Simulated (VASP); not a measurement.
# Ga4SbAs3 (I-42m) in VASP: notebook

Ga4SbAs3 is run at these levels: r2SCAN; tasks: single point.

Program: VASP 6.6.1. These are calculated values, not measurements. Logs are shortened: lines on timing, memory, paths and dates and some standing lists are left out, and cuts for length are marked.

## (1) The cell of the first run

The structure is tetragonal, space group I-42m (No. 121). Conventional cell: a = 5.787 Å, b = 5.787 Å, c = 11.557 Å, α = 90.00°, β = 90.00°, γ = 90.00°. As (site symmetry -4) has 4 Ga at 2.48 Å within 3.3 Å. As (site symmetry -42m) has 4 Ga at 2.45 Å within 3.2 Å. Within 3.2 Å of Ga (site symmetry m) lie 3 As at 2.45 to 2.48 Å and 1 Sb at 2.61 Å. Within 3.4 Å of Sb (site symmetry -42m) lie 4 Ga at 2.61 Å.

## (2) Single point, r2SCAN

POSCAR reads:

```
Ga4SbAs3
1.0
   -2.8936630749      2.8936630749      5.7782565068
    2.8936630749     -2.8936630749      5.7782565068
    2.8936630749      2.8936630749     -5.7782565068
As Ga Sb
3 4 1
Direct
    0.2500000000      0.7500000000      0.5000000000
    0.5000000000      0.5000000000      0.0000000000
    0.7500000000      0.2500000000      0.5000000000
    0.8672292215      0.3910728006      0.0000000000
    0.1327707785      0.1327707785      0.5238435790
    0.3910728006      0.8672292215      0.0000000000
    0.6089271994      0.6089271994      0.4761564210
    0.0000000000      0.0000000000      0.0000000000
```

INCAR.step1 reads:

```
SYSTEM = Ga4SbAs3
PREC = Accurate
ENCUT = 520
ISMEAR = -1
SIGMA = 0.02
LREAL = .False.
LASPH = .True.
NELM = 60
NBANDS = 46
GGA = PE
ALGO = Normal
EDIFF = 1E-4
LWAVE = .True.
LCHARG = .False.
```

INCAR.step2 reads:

```
SYSTEM = Ga4SbAs3
PREC = Accurate
ENCUT = 520
EDIFF = 1E-6
ISMEAR = -1
SIGMA = 0.02
LREAL = .False.
LASPH = .True.
NELM = 60
ALGO = Normal
ISIF = 2
LWAVE = .False.
LCHARG = .False.
METAGGA = R2SCAN
LMIXTAU = .True.
NBANDS = 46
ISTART = 1
```

KPOINTS reads:

```
Automatic mesh
0
Gamma
  6 6 6
  0 0 0
```

Potentials or basis: VASP PAW PBE potentials, release 64 (As, Ga_d, Sb).

The run is started by

```
cat potpaw_PBE.64/As/POTCAR potpaw_PBE.64/Ga_d/POTCAR potpaw_PBE.64/Sb/POTCAR > POTCAR
cp INCAR.step1 INCAR
mpirun -np 1 vasp_std > vasp.out
cp INCAR.step2 INCAR
mpirun -np 1 vasp_std > vasp.out
```

OUTCAR:

```text
SYSTEM = Ga4SbAs3
   PREC = Accurate
   ENCUT = 520
   EDIFF = 1E-6
   ISMEAR = -1
   LREAL = .False.
   LASPH = .True.
   NELM = 60
   ISIF = 2
   METAGGA = R2SCAN
   ISTART = 1

 ion  position               nearest neighbor table
   1  0.250  0.750  0.500-   7 2.48   4 2.48   6 2.48   5 2.48
   2  0.500  0.500  0.000-   5 2.45   4 2.45   6 2.45   7 2.45
   3  0.750  0.250  0.500-   7 2.48   6 2.48   4 2.48   5 2.48
   4  0.867  0.391  0.000-   2 2.45   1 2.48   3 2.48   8 2.61
   5  0.133  0.133  0.524-   2 2.45   1 2.48   3 2.48   8 2.61
   6  0.391  0.867  0.000-   2 2.45   3 2.48   1 2.48   8 2.61
   7  0.609  0.609  0.476-   2 2.45   1 2.48   3 2.48   8 2.61
   8  0.000  0.000  0.000-   5 2.61   7 2.61   6 2.61   4 2.61

  LATTYP: Found a body centered tetragonal cell.
 ALAT       =     5.7873261498
 C/A-ratio  =     1.9968656880

  Lattice vectors:

 A1 = (  -2.8936630749,   2.8936630749,   5.7782565068)
 A2 = (   2.8936630749,  -2.8936630749,   5.7782565068)
 A3 = (   2.8936630749,   2.8936630749,  -5.7782565068)

Analysis of symmetry for initial positions (statically):
=====================================================================
 Subroutine PRICEL returns:
 Original cell was already a primitive cell.

 Routine SETGRP: Setting up the symmetry group for a
 body centered tetragonal supercell.

 Subroutine GETGRP returns: Found  8 space group operations
 (whereof  8 operations were pure point group operations)
 out of a pool of 16 trial point group operations.

The static configuration has the point symmetry D_2d.

Analysis of symmetry for dynamics (positions and initial velocities):
=====================================================================
 Subroutine PRICEL returns:
 Original cell was already a primitive cell.

 Routine SETGRP: Setting up the symmetry group for a
 body centered tetragonal supercell.

 Subroutine GETGRP returns: Found  8 space group operations
 (whereof  8 operations were pure point group operations)
 out of a pool of 16 trial point group operations.

The dynamic configuration has the point symmetry D_2d.

 Subroutine INISYM returns: Found  8 space group operations
 (whereof  8 operations are pure point group operations),
 and found     1 'primitive' translations

----------------------------------------------------------------------------------------

[... 108 lines left out ...]
   IBRION =     -1    ionic relax: 0-MD 1-quasi-New 2-CG
   NFREE  =      0    steps in history (QN), initial steepest desc. (CG)
   ISIF   =      2    stress and relaxation
   ISYM   =      2    0-nonsym 1-usesym 2-fastsym
   POTIM  = 0.5000    time-step for ionic-motion
   TEBEG  =    0.0;   TEEND  =   0.0 temperature during run
   PSTRESS=    0.0 pullay stress
   NELECT =      72.0000    total number of electrons
   NUPDOWN=      -1.0000    fix difference up-down
   EMIN   =  10.00;   EMAX   =-10.00  energy-range for DOS
   EFERMI =   0.00;   METHOD = LEGACY
   ISMEAR =    -1;   SIGMA  =   0.02  broadening in eV -4-tet -1-fermi 0-gaus
   EFERMI_NEDOS =   21; number of points for ismear=-14 and -15
   IALGO  =     38    algorithm
   IMIX   =      4    mixing-type and parameters
     AMIX     =   0.40;   BMIX     =  1.00
     AMIX_MAG =   1.60;   BMIX_MAG =  1.00
  volume/ion in A,a.u.               =      24.19       163.25
  Fermi-wavevector in a.u.,A,eV,Ry     =   1.177429  2.225018 18.862290  1.386339
  Thomas-Fermi vector in A             =   2.313776
   LORBIT       =      0    0 simple, 1 ext, 2 COOP (PROOUT), +10 PAW based schemes
   METAGGA = R2SCAN    functional components
   LHFCALC =     F    Hartree Fock is set to
   AEXX    =    0.0000 exact exchange contribution
   IVDW    =     0    specifies the selected vdW correction
   LEPSILON=     F    determine dielectric tensor
   LRPA    =     F    only Hartree local field effects (RPA)
 non-spin polarized calculation
  energy-cutoff  :      520.00
  volume of cell :      193.53
 maximum number of plane-waves:      5240
 NGX is ok and might be reduce to    54
   NGX = 27   NGY = 27   NGZ = 27

 number of electron      72.0000010 magnetization

 Free energy of the ion-electron system (eV)
  ---------------------------------------------------
  ext. energy  EPLUGINS =         0.00000000
  ---------------------------------------------------
  free energy    TOTEN  =      -118.61441909 eV

  energy without entropy =     -118.61441909  energy(sigma->0) =     -118.61441909

 E-fermi :   4.2651     XC(G=0): -10.0872

 val. band max:        3.9432055019   @ k =   0.0000   0.0000   0.0000
 cond. band min:       4.5672489053   @ k =   0.0000   0.0000   0.0000
 fundamental gap:      0.6240434034
 Fermi energy:         4.2650788904

 k-point     1 :       0.0000    0.0000    0.0000
  band No.  band energies     occupation
      1     -11.4837      2.00000
      2     -11.4673      2.00000
      3     -11.4464      2.00000
      4     -11.3745      2.00000
      5     -11.3745      2.00000
      6     -11.3740      2.00000
[... 1165 lines left out ...]
     45       8.4097      0.00000
     46       9.1189      0.00000

 [... further k-points ...]

------------------------ aborting loop because EDIFF is reached ----------------------------------------

  FORCE on cell =-STRESS in cart. coord.  units (eV):
  Direction    XX          YY          ZZ          XY          YZ          ZX
  --------------------------------------------------------------------------------------
  -------------------------------------------------------------------------------------
  Total        0.0986710      0.0986710      0.1230914      0.0000000      0.0000000      0.0000000
  in kB        0.8168592      0.8168592      1.0190263      0.0000000      0.0000000      0.0000000
  external PRESSURE =       0.8842482 kB  Pullay stress =       0.0000000 kB

 VOLUME and BASIS-vectors are now :
 -----------------------------------------------------------------------------
  energy-cutoff  :      520.00
  volume of cell :      193.53
      direct lattice vectors                 reciprocal lattice vectors
    -2.893663075  2.893663075  5.778256507     0.000000000  0.172791368  0.086531292
     2.893663075 -2.893663075  5.778256507     0.172791368  0.000000000  0.086531292
     2.893663075  2.893663075 -5.778256507     0.172791368  0.172791368  0.000000000

 POSITION                                       TOTAL-FORCE (eV/Angst)
 -----------------------------------------------------------------------------------
      2.89366      0.00000      2.88913        -0.000000      0.000000      0.000000
      0.00000      0.00000      5.77826        -0.000000      0.000000      0.000000
      0.00000      2.89366      2.88913        -0.000000      0.000000      0.000000
     -1.37784      1.37784      7.27079         0.002892     -0.002892      0.007742
      1.51583      1.51583     -1.49254         0.002892      0.002892     -0.007742
      1.37784     -1.37784      7.27079        -0.002892      0.002892      0.007742
      1.37784      1.37784      4.28572        -0.002892     -0.002892     -0.007742
      0.00000      0.00000      0.00000        -0.000000      0.000000      0.000000
 -----------------------------------------------------------------------------------
    total drift:                               -0.000839     -0.000839     -0.000643

  FREE ENERGIE OF THE ION-ELECTRON SYSTEM (eV)
  ---------------------------------------------------
  free  energy   TOTEN  =      -118.6144190877 eV

  energy  without entropy=     -118.6144190860  energy(sigma->0) =     -118.61441909
```

OSZICAR.step1:

```text
N       E                     dE             d eps       ncg     rms          rms(c)
DAV:   1     0.630776568001E+03    0.63078E+03   -0.32017E+04  2966   0.215E+03
DAV:   2     0.696311271215E+02   -0.56115E+03   -0.54191E+03  2944   0.585E+02
DAV:   3    -0.263458562640E+02   -0.95977E+02   -0.92974E+02  3204   0.168E+02
DAV:   4    -0.323327460275E+02   -0.59869E+01   -0.59369E+01  3306   0.416E+01
DAV:   5    -0.325153897761E+02   -0.18264E+00   -0.18239E+00  3456   0.743E+00    0.605E+00
DAV:   6    -0.320541772546E+02    0.46121E+00   -0.85930E-01  3834   0.954E+00    0.363E+00
DAV:   7    -0.319948274554E+02    0.59350E-01   -0.49388E-01  3132   0.284E+00    0.994E-01
DAV:   8    -0.319968645820E+02   -0.20371E-02   -0.86564E-02  3228   0.273E+00    0.266E-01
DAV:   9    -0.319984249377E+02   -0.15604E-02   -0.12280E-02  3418   0.120E+00    0.108E-01
DAV:  10    -0.319987238716E+02   -0.29893E-03   -0.18772E-03  3306   0.297E-01    0.482E-02
DAV:  11    -0.319990151978E+02   -0.29133E-03   -0.43990E-04  2764   0.871E-02    0.145E-02
DAV:  12    -0.319990369577E+02   -0.21760E-04   -0.35888E-05  1898   0.369E-02
   1 F= -.31999037E+02 E0= -.31999025E+02  d E =-.241256E-04
```

Run time: 24 min. Hardware: 1 thread of AMD EPYC 7R13 (Zen 3), shared host; peak memory 0.54 GiB.

Results:

| Quantity | Value |
| --- | --- |
| Free energy | -118.6144 eV |
| Pressure | 0.1 GPa |
| Largest force | 0.009 eV/Å |
| Band gap on the k mesh | 0.62 eV, direct |

Forces on the atoms (eV/Å):
```
As   0.000  0.000  0.000
As   0.000  0.000  0.000
As   0.000  0.000  0.000
Ga   0.003 -0.003  0.008
Ga   0.003  0.003 -0.008
Ga  -0.003  0.003  0.008
Ga  -0.003 -0.003 -0.008
Sb   0.000  0.000  0.000
```

Levels at points of the mesh, in eV from the valence-band top:
```tsv
k point	band 32	band 33	band 34	band 35	band 36	band 37	band 38	band 39	band 40	band 41
(0.00, 0.00, 0.00)	-2.73	-2.73	-0.01	0.00	0.00	0.62	1.67	1.79	3.73	3.73
(0.50, 0.00, 0.00)	-2.52	-2.38	-2.14	-1.51	-1.13	3.03	3.07	3.19	3.50	3.52
(0.50, 0.50, 0.00)	-1.46	-1.38	-1.16	-0.92	-0.84	0.88	1.34	2.55	3.11	4.63
(0.50, 0.50, 0.50)	-2.58	-1.98	-1.98	-1.45	-1.45	1.56	1.71	1.71	1.73	1.96
```

Caveat: the PAW data sets were made with another functional, which shifts forces and pressure a little; spin-orbit coupling is left out, which moves the levels of the heavy elements. r2SCAN opens gaps a little over a GGA but as a rule still falls short of measured ones.

## (3) Single point, r2SCAN

POSCAR is that of step 2.

INCAR.step1 reads:

```
SYSTEM = Ga4SbAs3
PREC = Accurate ; ENCUT = 520
ISMEAR = 0 ; SIGMA = 0.01
LREAL = .False. ; LASPH = .True.
NELM = 60 ; NBANDS = 46
GGA = PE ; ALGO = Normal
EDIFF = 1E-4 ; LWAVE = .True.
LCHARG = .False.
```

INCAR.step2 reads:

```
SYSTEM = Ga4SbAs3
PREC = Accurate ; ENCUT = 520
EDIFF = 1E-6 ; ISMEAR = 0
SIGMA = 0.01 ; LREAL = .False.
LASPH = .True. ; NELM = 60
ALGO = Normal ; ISIF = 2
LWAVE = .False. ; LCHARG = .False.
METAGGA = R2SCAN ; LMIXTAU = .True.
NBANDS = 46 ; ISTART = 1
```

KPOINTS is that of step 2.

Potentials or basis: VASP PAW PBE potentials, release 64 (As, Ga_d, Sb).

The run is started by

```
cat potpaw_PBE.64/As/POTCAR potpaw_PBE.64/Ga_d/POTCAR potpaw_PBE.64/Sb/POTCAR > POTCAR
cp INCAR.step1 INCAR
mpirun -np 1 vasp_std > vasp.out
cp INCAR.step2 INCAR
mpirun -np 1 vasp_std > vasp.out
```

Wall time 24 min (1 thread of AMD EPYC 7R13 (Zen 3), shared host); peak memory 0.54 GiB.

Results (log left out):

```yaml
Free_energy: -118.6144 eV
Pressure: 0.1 GPa
Largest_force: 0.009 eV/Å
Band_gap_on_the_k_mesh: 0.62 eV, direct
```

Forces in eV/Å, atoms in the order of the input:
```
As   0.000  0.000  0.000
As   0.000  0.000  0.000
As   0.000  0.000  0.000
Ga   0.003 -0.003  0.008
Ga   0.003  0.003 -0.008
Ga  -0.003  0.003  0.008
Ga  -0.003 -0.003 -0.008
Sb   0.000  0.000  0.000
```

Levels at points of the mesh, in eV from the valence-band top:
```
           k point  band 34  band 35  band 36  band 37  band 38  band 39
(0.00, 0.00, 0.00)    -0.01     0.00     0.00     0.62     1.67     1.79
(0.50, 0.00, 0.00)    -2.14    -1.51    -1.13     3.03     3.07     3.19
(0.50, 0.50, 0.00)    -1.16    -0.92    -0.84     0.88     1.34     2.55
(0.50, 0.50, 0.50)    -1.98    -1.45    -1.45     1.56     1.71     1.71
```

Caveat: the PAW data sets were made with another functional, which shifts forces and pressure a little; spin-orbit coupling is left out, which moves the levels of the heavy elements. A k mesh can miss the band edges.
